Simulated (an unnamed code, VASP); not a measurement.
Two plane-wave programs on SiC5

The input INCAR:

```
SYSTEM = SiC5
ALGO = Normal
EDIFF = 1E-6
EDIFFG = -0.04
ENCUT = 600
GGA = PE
IBRION = 2
ISIF = 3
ISMEAR = 0
LASPH = .TRUE.
LCHARG = .FALSE.
LREAL = .FALSE.
LWAVE = .FALSE.
NELM = 100
NSW = 90
PREC = Accurate
SIGMA = 0.1
```

Contents of KPOINTS:

```
k-points
0
G
  4 4 4
  0 0 0
```

POSCAR

```
SiC5
1.0
    0.0000000000      3.5414572600      3.5414572600
    3.5414572600      0.0000000000      3.5414572600
    3.5414572600      3.5414572600      0.0000000000
Si C
1 5
Direct
    0.0000000000      0.0000000000      0.0000000000
    0.7500000000      0.7500000000      0.7500000000
    0.3750000000      0.3750000000      0.8750000000
    0.3750000000      0.8750000000      0.3750000000
    0.8750000000      0.3750000000      0.3750000000
    0.3750000000      0.3750000000      0.3750000000
```

Input for the unnamed code:

```yaml
crystal:
  lattice:
    - [0.0, 3.54145726, 3.54145726]
    - [3.54145726, 0.0, 3.54145726]
    - [3.54145726, 3.54145726, 0.0]
  atoms:
    - { symbol: Si, position: [0.0, 0.0, 0.0] }
    - { symbol: C, position: [0.75, 0.75, 0.75] }
    - { symbol: C, position: [0.375, 0.375, 0.875] }
    - { symbol: C, position: [0.375, 0.875, 0.375] }
    - { symbol: C, position: [0.875, 0.375, 0.375] }
    - { symbol: C, position: [0.375, 0.375, 0.375] }
basis:
  ecutwfc: 420
kpoints:
  mp_grid: { grid: [4, 4, 4] }
hamiltonian:
  xc: pbe
scf:
  occupations: { method: gaussian, width: 0.1 }
  lower_state_search: "off"
output:
  forces: true
  stress: true
  eigenvalues: true
relax:
  adjacent_minimum: "off"
  f_tol: 0.04
  max_steps: 70
  cell: { stress_tol: 0.4 }
```

Change from the starting cell: species swapped into the ZrNi5 type (F-43m, No. 216).

Alike in both runs: task relaxation of cell and atoms; functional PBE; k mesh 4 × 4 × 4; occupations gaussian, width 0.1 eV; no spin polarisation.

|  | VASP | unnamed code |
| --- | --- | --- |
| version | VASP 6.6.1 | unnamed code |
| potentials or method | VASP PAW PBE potentials, release 64 (Si, C), cutoff 600 eV | scalar-relativistic, plane waves, PAW |
| valence electrons in the cell | 24 | 24 |

The unnamed code gave:

* gap on the k mesh at the Fermi level, each at its own relaxed structure (eV): none
* relaxed volume (Å³/atom): 9.67
* relaxed cell length with the largest relative difference (Å): 4.346

Q: Estimate VASP's values.

A: gap on the k mesh at the Fermi level, each at its own relaxed structure (eV): none; relaxed volume (Å³/atom): 9.53; relaxed cell length with the largest relative difference (Å): 4.324.

A gap of «none» marks a metal or a gap that the smearing closes.

The k mesh is coarse, so the values compare programs but aren't converged. Noted on VASP's run: the volume moved by over 15 %.

How long it took:

|  | unnamed code | VASP |
| --- | --- | --- |
| wall time | 15 s | not given |
| run on | 1 thread | 1 core |
| processor | Intel Xeon at 2.7 GHz | Intel Xeon 8259CL |
| launch command | `dft run input.yaml --threads 1 --pin off --max-ram 2560MiB --backend cpu --events-out ev --progress --plain --runs-dir out` | `mpirun -np 1 vasp_std > vasp.out` |

Each time is that of a single run on a host shared with other jobs, which can slow it. The unnamed code's time covers its whole relaxation, of 9 steps. The unnamed code was a development build.
